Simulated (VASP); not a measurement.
Wanted: the native input for a VASP 6.6.1 run.

| Property | Result |
| --- | --- |
| Task | relaxation of cell and atoms |
| Functional | PBEsol |
| Potentials or basis | VASP PAW PBE potentials, release 64 (Pd) |
| Cutoff | 500 eV |
| k mesh | 19 × 19 × 19 |
| Occupations | fermi-dirac, width 0.05 eV |
| Spin | no spin polarisation |
| Target pressure | 190 GPa |
| Dipole correction | no |
| Further INCAR settings | ALGO = Normal; EDIFF = 1e-07; IBRION = 2; EDIFFG = -0.005; NSW = 60; ISIF = 3 |

The structure of Pd lies in POSCAR:

```
Pd
1.0
    0.0000000000      1.7212945332      1.7212945332
    1.7212945332      0.0000000000      1.7212945332
    1.7212945332      1.7212945332      0.0000000000
Pd
1
Direct
    0.0000000000      0.0000000000      0.0000000000
```

One way to write it, as run:

INCAR

```
SYSTEM = Pd
  PREC = Accurate
  ENCUT = 500
  EDIFF = 1E-7
  ISMEAR = -1
  SIGMA = 0.05
  LREAL = .False.
  LASPH = .True.
  NELM = 120
  ALGO = Normal
  ISIF = 3
  LWAVE = .False.
  LCHARG = .False.
  GGA = PS
  IBRION = 2
  NSW = 60
  EDIFFG = -0.005
  PSTRESS = 1900.0
  GGA_COMPAT = .False.
  NELMIN = 4
```

KPOINTS

```
Automatic mesh
0
Gamma
  19 19 19
  0 0 0
```

Potentials or basis: VASP PAW PBE potentials, release 64 (Pd).

Run with:

```sh
$ cat potpaw_PBE.64/Pd/POTCAR > POTCAR
$ mpirun -np 1 vasp_std > vasp.out
```

Results of the run:

```yaml
Relaxed_volume: 10.16 Å³/atom
Relaxed_cell: a = 2.431 Å, b = 2.431 Å, c = 2.431 Å, α = 60.00°, β = 60.00°, γ = 60.00°
Space_group_after_relaxing_to_0.1_Å: Fm-3m (No. 225)
Energy_change_on_relaxing_the_run_minimises_the_enthalpy: +50.6 meV/atom
Ionic_steps: 3
Pressure_after_relaxing: 189.9 GPa
Band_gap_on_the_k_mesh: zero (bands 5 and 6 overlap by 2.98 eV)
```

Caveat: the cell is relaxed towards a set pressure, so the run minimises the enthalpy, not the energy; the PAW data sets were made with another functional, which shifts forces and pressure a little.

It took 40 s on 1 thread of Intel Xeon 8259CL, with other jobs on the host, peak memory 0.14 GiB.
